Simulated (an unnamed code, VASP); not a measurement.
Yb in VASP and in the unnamed code

INCAR

```
SYSTEM = Yb
PREC     = Accurate       ! precision mode
ENCUT    = 690            ! plane-wave cutoff, eV
EDIFF    = 1E-6           ! SCF threshold, eV
ISMEAR   = -1             ! smearing method
SIGMA    = 0.08           ! smearing width, eV
LREAL    = .False.        ! projectors in reciprocal space
LASPH    = .True.         ! aspherical terms in the spheres
NELM     = 300            ! most SCF steps
ALGO     = All            ! electronic algorithm
ISIF     = 2              ! what is computed and relaxed
LWAVE    = .False.        ! write WAVECAR
LCHARG   = .False.        ! write CHGCAR
GGA      = PE             ! functional
NBANDS   = 56             ! bands
GGA_COMPAT= .False.      
LMAXMIX  = 6              ! l up to which the mixer works
ISEARCH  = 1            
KPAR     = 4
```

File KPOINTS:

```
regular mesh
0
Gamma
  11 11 3
  0 0 0
```

Contents of POSCAR:

```
Yb
1.0
    2.7230696581      0.0000000000      0.0000000000
   -1.3615348290      2.3582475002      0.0000000000
    0.0000000000      0.0000000000      8.8731167603
Yb
4
Direct
    0.0000000000      0.0000000000      0.0000000000
    0.0000000000      0.0000000000      0.5000000000
    0.3333333333      0.6666666667      0.2500000000
    0.6666666667      0.3333333333      0.7500000000
```

Input for the unnamed code:

```yaml
crystal:
  lattice:
    - [2.7230696581, 0.0, 0.0]
    - [-1.361534829, 2.3582475002, 0.0]
    - [0.0, 0.0, 8.8731167603]
  atoms:
    - { symbol: Yb, position: [0.0, 0.0, 0.0] }
    - { symbol: Yb, position: [0.0, 0.0, 0.5] }
    - { symbol: Yb, position: [0.3333333333, 0.6666666667, 0.25] }
    - { symbol: Yb, position: [0.6666666667, 0.3333333333, 0.75] }
kpoints:
  mp_grid: { grid: [11, 11, 3] }
scf:
  occupations: { method: fermi_dirac, width: 0.08 }
hamiltonian:
  xc: pbe
  pseudopotentials: { kind: all_electron, datasets: crystal }
output:
  forces: true
  stress: true
  eigenvalues: true
```

Change from the starting cell: volume scaled by 0.4, crystal datasets.

Alike in both runs: task single point; functional PBE; k mesh 11 × 11 × 3; occupations fermi-dirac, width 0.08 eV; no spin polarisation.

|  | VASP | unnamed code |
| --- | --- | --- |
| version | VASP 6.6.1 | unnamed code |
| potentials or method | VASP PAW PBE potentials, release 64 (Yb), cutoff 690 eV | all-electron PAW with datasets made for the crystal, scalar-relativistic |

The unnamed code gave:

| Property | Result |
| --- | --- |
| pressure (GPa) | 89.9 |
| traceless stress, the component that is largest in VASP (GPa) | -0.04 |

**Question.** What did VASP give for the same quantities?

**Answer.** Pressure (GPa): 91.1; traceless stress, the component that is largest in VASP (GPa): -0.06.

Both programs put the cell under a high pressure, so it lies far from rest at this level. The unnamed code ran all-electron here, and VASP with PAW potentials.

Neither program's run includes spin-orbit coupling. Noted on VASP's run: the cell as given lies far from equilibrium.

How long it took:

|  | VASP | unnamed code |
| --- | --- | --- |
| wall time | not given | 23 s |
| run on | 4 cores (one MPI rank each) | 2 threads |
| processor | AMD EPYC 7R13 (Zen 3) | Arm Neoverse V1 |
| launch command | `mpirun -np 4 vasp_std > vasp.out` | `dft run input.yaml --threads 2 --pin off --max-ram 6144MiB --backend cpu --events-out ev --progress --plain --runs-dir out` |

Each run was timed once on a shared host, so it is rough. A run may also have computed things that aren't shown. The unnamed code was a development build. These times show the scale of the cost.
